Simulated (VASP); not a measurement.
Si: single point with LDA

The system is Si.

```
Si
1.0
    -1.49676    1.49676    1.21470
     1.49676   -1.49676    1.21470
     1.49676    1.49676   -1.21470
Si
1
Direct
  0.00000 0.00000 0.00000
```

This cell differs from its parent crystal: strain -0.080 along x and y, -0.080 along z.

```yaml
Program: VASP 6.6.1
Task: single point
Functional: LDA
Potentials_or_basis: VASP PAW LDA potentials, release 64 (Si)
Cutoff: 500 eV
k_mesh: 22 × 22 × 22
Occupations: gaussian, width 0.15 eV
Spin: no spin polarisation
Dipole_correction: no
Further_INCAR_settings: ALGO = Normal; EDIFF = 1e-06; NBANDS = 8
```

```yaml
Pressure: 43.4 GPa
Band_gap_on_the_k_mesh: zero (bands 2 and 3 overlap by 14.83 eV)
```

Stress tensor (GPa, compression positive):
```
43.31  0.00  0.00
 0.00 43.31  0.00
 0.00  0.00 43.68
```

Levels at points of the mesh, in eV from the Fermi level:
| k point | band 1 | band 2 | band 3 | band 4 | band 5 | band 6 |
| --- | --- | --- | --- | --- | --- | --- |
| (0.00, 0.00, 0.00) | -17.20 | 10.15 | 12.90 | 12.90 | 14.27 | 16.91 |
| (0.50, 0.00, 0.00) | -7.92 | -6.60 | 6.22 | 6.23 | 8.08 | 11.34 |
| (0.50, 0.50, 0.00) | -9.44 | -9.17 | 11.67 | 12.38 | 13.23 | 14.85 |
| (0.50, 0.50, 0.50) | -2.86 | -2.86 | -0.76 | 0.04 | 5.28 | 8.28 |

It took 55 s on 1 thread of Intel Xeon 8481C, with other jobs on the host, peak memory 0.16 GiB.

Caveat: the cell differs from its parent crystal (strain -0.080 along x and y, -0.080 along z); the cell stands under pressure.
